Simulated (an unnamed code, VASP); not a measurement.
## TiH2: VASP beside the unnamed code

```
CELL_PARAMETERS angstrom
2.92205 0.00000 0.00000
0.00000 2.92205 0.00000
0.00000 0.00000 4.86592
ATOMIC_POSITIONS crystal
Ti 0.50000 0.00000 0.26398
Ti 0.00000 0.50000 0.73602
H 0.50000 0.50000 0.00000
H 0.00000 0.00000 0.00000
H 0.00000 0.50000 0.34591
H 0.50000 0.00000 0.65409
```

Alike in both runs: task single point; functional r2SCAN; k mesh 12 × 12 × 8; occupations gaussian, width 0.1 eV; no spin polarisation.

```csv
,VASP,unnamed code
version,VASP 6.6.1,unnamed code
potentials or method,"VASP PAW PBE potentials, release 64 (Ti_sv, H), cutoff 520 eV","scalar-relativistic, plane waves, PAW"
valence electrons in the cell,28,28
```

|  | VASP | unnamed code | unnamed code less VASP |
| --- | --- | --- | --- |
| gap on the k mesh at the Fermi level (eV) | none | none | - |
| pressure (GPa) | -1.3 | -1.8 | -0.50 |
| traceless stress, the component that is largest in VASP (GPa) | 0.13 | 0.10 | -0.035 |
| rms of the force components (eV/Å) | 0.023 | 0.024 | +0.0013 |

VASP's potentials were made for PBE, not for r2SCAN. Atom by atom the forces differ by 0.003 eV/Å (rms over components). A gap of «none» marks a metal or a gap that the smearing closes. With one functional, cell and mesh, what is left measures potentials, basis and numerics.

Cost of the runs:

- unnamed code: 69 s of wall time on 1 thread of an Arm Neoverse V2, started by `dft run input.yaml --threads 1 --pin off --max-ram 2560MiB --backend cpu --events-out ev --progress --plain --runs-dir out`.

Each run was timed once on a host shared with other jobs, which can slow it. A run may also have computed things that aren't shown. The unnamed code was a development build. These times show the scale of the cost.
